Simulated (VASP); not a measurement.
# MgW (Fm-3m) in VASP: a series of runs

Runs on MgW. Level: PBE. Tasks: single point, relaxation of cell and atoms.

All numbers are computed with VASP 6.6.1; they aren't measurements. Logs are shortened: lines on timing, memory, paths and dates and some standing lists are left out, and cuts for length are marked.

## Step 1: The cell of the first run

Symmetry: Fm-3m, No. 225, cubic system. The conventional cell has a = 5.312 Å, b = 5.312 Å, c = 5.312 Å, α = 90.00°, β = 90.00°, γ = 90.00°. Mg (site symmetry m-3m) has 6 W at 2.66 Å within 3.5 Å. Within 3.5 Å of W (site symmetry m-3m) lie 6 Mg at 2.66 Å.

The cell was generated, and may not be a known phase.

## Step 2: Single point, PBE

The input, INCAR:

```
SYSTEM = MgW
PREC = Accurate ; ENCUT = 600
EDIFF = 1E-6 ; ISMEAR = 0
SIGMA = 0.2 ; LREAL = .FALSE.
LASPH = .TRUE. ; NELM = 120
ALGO = Normal ; ISIF = 2
LWAVE = .FALSE. ; LCHARG = .TRUE.
GGA = PE ; LELF = .TRUE.
LVHAR = .TRUE. ; NBANDS = 15
GGA_COMPAT = .FALSE.
```

The input, KPOINTS:

```
Automatic mesh
0
G
  7 7 7
  0 0 0
```

The input, POSCAR:

```
MgW
1.0
    0.0000000000      2.6558389560      2.6559570715
    2.6558284167      0.0000000000      2.6559570715
    2.6558284167      2.6558389560      0.0000000000
Mg W
1 1
Direct
    0.0000000000      0.0000000000      0.0000000000
    0.5000000000      0.5000000000      0.5000000000
```

Potentials or basis: VASP PAW PBE potentials, release 64 (Mg, W_sv).

Run with:

```console
$ cat potpaw_PBE.64/Mg/POTCAR potpaw_PBE.64/W_sv/POTCAR > POTCAR
$ mpirun -np 1 vasp_std > vasp.out
```

OUTCAR:

```text
SYSTEM = MgW
   PREC = Accurate
   ENCUT = 600
   EDIFF = 1E-6
   ISMEAR = 0
   LREAL = .FALSE.
   LASPH = .TRUE.
   NELM = 120
   ISIF = 2
   GGA = PE

 ion  position               nearest neighbor table
   1  0.000  0.000  0.000-   2 2.66   2 2.66   2 2.66   2 2.66   2 2.66   2 2.66
   2  0.500  0.500  0.500-   1 2.66   1 2.66   1 2.66   1 2.66   1 2.66   1 2.66

  LATTYP: Found a body centered tetragonal cell.
 ALAT       =     3.7559160187
 C/A-ratio  =     1.4142792641

  Lattice vectors:

 A1 = (  -2.6558284167,   0.0000000000,   2.6559570715)
 A2 = (   2.6558284167,   0.0000000000,   2.6559570715)
 A3 = (   0.0000000000,   2.6558389560,  -2.6559570715)

Analysis of symmetry for initial positions (statically):
=====================================================================
 Subroutine PRICEL returns:
 Original cell was already a primitive cell.

 Routine SETGRP: Setting up the symmetry group for a
 body centered tetragonal supercell.

 Subroutine GETGRP returns: Found 16 space group operations
 (whereof 16 operations were pure point group operations)
 out of a pool of 16 trial point group operations.

The static configuration has the point symmetry D_4h.

Analysis of symmetry for dynamics (positions and initial velocities):
=====================================================================
 Subroutine PRICEL returns:
 Original cell was already a primitive cell.

 Routine SETGRP: Setting up the symmetry group for a
 body centered tetragonal supercell.

 Subroutine GETGRP returns: Found 16 space group operations
 (whereof 16 operations were pure point group operations)
 out of a pool of 16 trial point group operations.

The dynamic configuration has the point symmetry D_4h.

 Subroutine INISYM returns: Found 16 space group operations
 (whereof 16 operations are pure point group operations),
 and found     1 'primitive' translations

----------------------------------------------------------------------------------------

                                     Primitive cell

  volume of cell :      37.4673

  direct lattice vectors                    reciprocal lattice vectors
     0.000000000  2.655838956  2.655957072    -0.188265174  0.188264427  0.188256055
     2.655828417  0.000000000  2.655957072     0.188265174 -0.188264427  0.188256055
     2.655828417  2.655838956  0.000000000     0.188265174  0.188264427 -0.188256055

  length of vectors
     3.756006992  3.755999540  3.755916019     0.326079151  0.326079151  0.326079151

  position of ions in fractional coordinates (direct lattice)
     0.000000000  0.000000000  0.000000000
     0.500000000  0.500000000  0.500000000

  ion indices of the primitive-cell ions
   primitive index   ion index
                 1           1
                 2           2

----------------------------------------------------------------------------------------

 KPOINTS: Automatic mesh

Automatic generation of k-mesh.
 Grid dimensions read from file:
 generate k-points for:    7    7    7

 Generating k-lattice:

  Cartesian coordinates                     Fractional coordinates (reciprocal lattice)
    -0.026895025  0.026894918  0.026893722     0.142857143 -0.000000000  0.000000000
     0.026895025 -0.026894918  0.026893722    -0.000000000  0.142857143  0.000000000
     0.026895025  0.026894918 -0.026893722     0.000000000  0.000000000  0.142857143

  Length of vectors
     0.046582736  0.046582736  0.046582736

  Shift w.r.t. Gamma in fractional coordinates (k-lattice)
     0.000000000  0.000000000  0.000000000

 Subroutine IBZKPT returns following result:
 ===========================================

 Found     40 irreducible k-points:

 Following reciprocal coordinates:
            Coordinates               Weight
  0.000000  0.000000  0.000000      1.000000
  0.142857  0.000000  0.000000      8.000000
  0.285714  0.000000  0.000000      8.000000
  0.428571  0.000000  0.000000      8.000000
  0.142857  0.142857  0.000000      2.000000
  0.285714  0.142857  0.000000      8.000000
[... 16 lines left out ...]
  0.428571  0.285714  0.142857      8.000000
 -0.428571  0.285714  0.142857     16.000000
 [... further k-points ...]
   k-points           NKPTS =     40   k-points in BZ     NKDIM =     40   number of bands    NBANDS=     15
   number of dos      NEDOS =    301   number of ions     NIONS =      2
   total plane-waves  NPLWV =  27000
   dimension x,y,z NGX =    30 NGY =   30 NGZ =   30
   dimension x,y,z NGXF=    60 NGYF=   60 NGZF=   60
   ions per type =               1   1
   NGX,Y,Z   is equivalent  to a cutoff of  13.28, 13.28, 13.28 a.u.
   NGXF,Y,Z  is equivalent  to a cutoff of  26.56, 26.56, 26.56 a.u.
 SYSTEM =  MgW
   PREC   = accura    normal or accurate (medium, high low for compatibility)
   ISTART =      0    job   : 0-new  1-cont  2-samecut
   ICHARG =      2    charge: 1-file 2-atom 10-const
   ISPIN  =      1    spin polarized calculation?
   LNONCOLLINEAR =      F non collinear calculations
   LSORBIT =      F    spin-orbit coupling
   LASPH  =      T    aspherical Exc in radial PAW
   ENCUT  =  600.0 eV  44.10 Ry    6.64 a.u.   7.50  7.50  7.50*2*pi/ulx,y,z
   NELM   =    120;   NELMIN=  2; NELMDL= -5     # of ELM steps
   EDIFF  = 0.1E-05   stopping-criterion for ELM
   LREAL  =      F    real-space projection
   EDIFFG = 0.1E-04   stopping-criterion for IOM
   NSW    =      0    number of steps for IOM
   IBRION =     -1    ionic relax: 0-MD 1-quasi-New 2-CG
   NFREE  =      0    steps in history (QN), initial steepest desc. (CG)
   ISIF   =      2    stress and relaxation
   ISYM   =      2    0-nonsym 1-usesym 2-fastsym
   POTIM  = 0.5000    time-step for ionic-motion
   TEBEG  =    0.0;   TEEND  =   0.0 temperature during run
   PSTRESS=    0.0 pullay stress
   NELECT =      16.0000    total number of electrons
   NUPDOWN=      -1.0000    fix difference up-down
   EMIN   =  10.00;   EMAX   =-10.00  energy-range for DOS
   EFERMI =   0.00;   METHOD = LEGACY
   ISMEAR =     0;   SIGMA  =   0.20  broadening in eV -4-tet -1-fermi 0-gaus
   EFERMI_NEDOS =   21; number of points for ismear=-14 and -15
   IALGO  =     38    algorithm
   IMIX   =      4    mixing-type and parameters
     AMIX     =   0.40;   BMIX     =  1.00
     AMIX_MAG =   1.60;   BMIX_MAG =  1.00
  volume/ion in A,a.u.               =      18.73       126.42
  Fermi-wavevector in a.u.,A,eV,Ry     =   1.232813  2.329679 20.678516  1.519828
  Thomas-Fermi vector in A             =   2.367568
   LORBIT       =      0    0 simple, 1 ext, 2 COOP (PROOUT), +10 PAW based schemes
   GGA     = PE    functional components
   LHFCALC =     F    Hartree Fock is set to
   AEXX    =    0.0000 exact exchange contribution
   IVDW    =     0    specifies the selected vdW correction
   LEPSILON=     F    determine dielectric tensor
   LRPA    =     F    only Hartree local field effects (RPA)
 non-spin polarized calculation
 Gauss-broadening in eV      SIGMA  =   0.20
  energy-cutoff  :      600.00
  volume of cell :       37.47
 maximum number of plane-waves:      1267
 NGX is ok and might be reduce to    30

 number of electron      16.0000000 magnetization

 Free energy of the ion-electron system (eV)
  ---------------------------------------------------
  ext. energy  EPLUGINS =         0.00000000
  ---------------------------------------------------
  free energy    TOTEN  =       -10.62347164 eV

  energy without entropy =      -10.59465328  energy(sigma->0) =      -10.60906246

 E-fermi :   5.5629     XC(G=0): -10.9269

 val. band max:        5.4668082304   @ k =  -0.1429   0.4286   0.2857
 cond. band min:       5.5745451940   @ k =   0.1429   0.0000   0.1429
 fundamental gap:      0.1077369636
 Fermi energy:         5.5628923111

 k-point     1 :       0.0000    0.0000    0.0000
  band No.  band energies     occupation
      1     -68.2874      2.00000
      2     -32.4551      2.00000
      3     -32.4550      2.00000
      4     -32.4550      2.00000
      5      -1.7858      2.00000
      6       4.8398      2.00000
      7       4.8401      2.00000
      8       4.8401      2.00000
      9       5.4267      1.66434
     10       5.4269      1.66359
     11      14.0675      0.00000
     12      14.0676      0.00000
     13      14.0677      0.00000
     14      14.6571      0.00000
     15      20.2427      0.00000

 k-point     2 :       0.1429    0.0000    0.0000
  band No.  band energies     occupation
      1     -68.2871      2.00000
      2     -32.4665      2.00000
      3     -32.4571      2.00000
      4     -32.4570      2.00000
      5      -1.3888      2.00000
      6       4.5806      2.00000
      7       4.9367      1.99999
      8       4.9369      1.99999
      9       5.4166      1.69919
     10       5.4167      1.69868
     11      12.8612      0.00000
     12      14.4716      0.00000
     13      14.4718      0.00000
     14      15.0644      0.00000
     15      18.2705      0.00000

 k-point     3 :       0.2857    0.0000    0.0000
  band No.  band energies     occupation
      1     -68.2863      2.00000
      2     -32.4922      2.00000
      3     -32.4616      2.00000
      4     -32.4616      2.00000
      5      -0.2891      2.00000
      6       4.0411      2.00000
      7       4.7158      2.00000
      8       4.7160      2.00000
      9       5.9843      0.00288
     10       5.9844      0.00288
     11      10.2462      0.00000
     12      14.6544      0.00000
     13      14.6581      0.00000
     14      14.6584      0.00000
     15      17.7355      0.00000
[... 343 lines left out ...]
 k-point    23 :       0.4286    0.2857    0.1429
  band No.  band energies     occupation
      1     -68.2858      2.00000
      2     -32.4963      2.00000
      3     -32.4747      2.00000
      4     -32.4670      2.00000
      5       0.6268      2.00000
      6       3.8063      2.00000
      7       4.0492      2.00000
      8       5.1790      1.99337
      9       5.9534      0.00576
     10       6.7886      0.00000
     11       9.6210      0.00000
     12      11.4133      0.00000
     13      13.6564      0.00000
     14      16.1917      0.00000
     15      16.6625      0.00000

 k-point    24 :      -0.4286    0.2857    0.1429
  band No.  band energies     occupation
      1     -68.2854      2.00000
      2     -32.5040      2.00000
      3     -32.4824      2.00000
      4     -32.4713      2.00000
      5       1.9827      2.00000
      6       3.2650      2.00000
      7       3.9446      2.00000
      8       5.0093      1.99991
      9       6.5911      0.00000
     10       7.1058      0.00000
     11       7.9729      0.00000
     12      10.7256      0.00000
     13      12.3748      0.00000
     14      15.8792      0.00000
     15      18.0011      0.00000

 [... further k-points ...]

------------------------ aborting loop because EDIFF is reached ----------------------------------------

  FORCE on cell =-STRESS in cart. coord.  units (eV):
  Direction    XX          YY          ZZ          XY          YZ          ZX
  --------------------------------------------------------------------------------------
  -------------------------------------------------------------------------------------
  Total       -0.0520644     -0.0520649     -0.0553890      0.0000000      0.0000000     -0.0000000
  in kB       -2.2263788     -2.2263964     -2.3685430      0.0000000      0.0000000     -0.0000000
  external PRESSURE =      -2.2737727 kB  Pullay stress =       0.0000000 kB

 VOLUME and BASIS-vectors are now :
 -----------------------------------------------------------------------------
  energy-cutoff  :      600.00
  volume of cell :       37.47
      direct lattice vectors                 reciprocal lattice vectors
     0.000000000  2.655838956  2.655957072    -0.188265174  0.188264427  0.188256055
     2.655828417  0.000000000  2.655957072     0.188265174 -0.188264427  0.188256055
     2.655828417  2.655838956  0.000000000     0.188265174  0.188264427 -0.188256055

 POSITION                                       TOTAL-FORCE (eV/Angst)
 -----------------------------------------------------------------------------------
      0.00000      0.00000      0.00000        -0.000000     -0.000000      0.000000
      2.65583      2.65584      2.65596         0.000000      0.000000     -0.000000
 -----------------------------------------------------------------------------------
    total drift:                                0.000000     -0.000000      0.000000

  FREE ENERGIE OF THE ION-ELECTRON SYSTEM (eV)
  ---------------------------------------------------
  free  energy   TOTEN  =       -10.6234716391 eV

  energy  without entropy=      -10.5946532778  energy(sigma->0) =      -10.60906246
```

It took 22 s on 1 thread of Intel Xeon 8481C, shared host; peak memory 0.19 GiB.

What came out:

| Quantity | Value |
| --- | --- |
| Free energy | -10.6235 eV |
| Pressure | -0.2 GPa |
| Band gap on the k mesh | zero (bands 8 and 9 overlap by 1.14 eV) |

Caveat: spin-orbit coupling is left out, which moves the levels of the heavy elements.

## Step 3: Relaxation of cell and atoms, PBE

This run uses another cell than the first one, of 16.75 Å³/atom.

The input, INCAR:

```
PREC     = Accurate       # precision mode
ENCUT    = 600            # plane-wave cutoff, eV
EDIFF    = 1E-7           # SCF threshold, eV
ISMEAR   = 0              # smearing method
SIGMA    = 0.2            # smearing width, eV
LREAL    = False          # projectors in reciprocal space
LASPH    = True           # aspherical terms in the spheres
NELM     = 120            # most SCF steps
ALGO     = Normal         # electronic algorithm
ISIF     = 3              # what is computed and relaxed
LWAVE    = False          # write WAVECAR
LCHARG   = False          # write CHGCAR
GGA      = PE             # functional
IBRION   = 2              # ionic algorithm
NSW      = 36             # ionic steps
EDIFFG   = -0.08          # ionic threshold
GGA_COMPAT= False        
NELMIN   = 4
```

The input, KPOINTS:

```
regular mesh
0
Gamma
  7 7 7
```

The input, POSCAR:

```
MgW
1.0
    0.0000000000      2.5588562900      2.5588562900
    2.5588562900      0.0000000000      2.5588562900
    2.5588562900      2.5588562900      0.0000000000
Mg W
1 1
Direct
    0.0000000000      0.0000000000      0.0000000000
    0.5000000000      0.5000000000      0.5000000000
```

Potentials or basis: VASP PAW PBE potentials, release 64 (Mg, W_sv).

Run with:

```console
$ cat potpaw_PBE.64/Mg/POTCAR potpaw_PBE.64/W_sv/POTCAR > POTCAR
$ mpirun -np 1 vasp_std > vasp.out
```

Run time: 42 s. Hardware: 1 thread of AMD EPYC (Zen 3), shared host; peak memory 0.15 GiB.

It converged, with:

```yaml
Free_energy: -10.6229 eV
Relaxed_volume: 18.71 Å³/atom
Relaxed_cell: a = 3.754 Å, b = 3.754 Å, c = 3.754 Å, α = 60.00°, β = 60.00°, γ = 60.00°
Space_group_after_relaxing_to_0.1_Å: Fm-3m (No. 225)
Energy_gained_by_relaxing: 73.0 meV/atom
Ionic_steps: 3
Pressure_after_relaxing: -0.1 GPa
Band_gap_on_the_k_mesh: zero (bands 8 and 9 overlap by 1.15 eV)
```

Step by step:
| step | energy change (eV) | largest force (eV/Å) | pressure (GPa) | volume (Å³) |
| --- | --- | --- | --- | --- |
| 1 | 0.0000 | 0.0000 | 13.28 | 33.51 |
| 2 | -0.0694 | 0.0000 | -6.85 | 40.70 |
| 3 | -0.1461 | 0.0000 | -0.07 | 37.41 |

Final structure:
```
Mg W
1.0
     0.00000    2.65453    2.65453
     2.65453    0.00000    2.65453
     2.65453    2.65453    0.00000
Mg W
1 1
Direct
  0.00000 0.00000 0.00000
  0.50000 0.50000 0.50000
```

Levels at points of the mesh, in eV from the Fermi level:
| k point | band 5 | band 6 | band 7 | band 8 | band 9 | band 10 | band 11 | band 12 |
| --- | --- | --- | --- | --- | --- | --- | --- | --- |
| (0.00, 0.00, 0.00) | -7.36 | -0.73 | -0.73 | -0.73 | -0.14 | -0.14 | 8.52 | 8.52 |

Caveat: spin-orbit coupling is left out, which moves the levels of the heavy elements.

The gap in the log of VASP goes by the Fermi energy; the results here count the filled bands.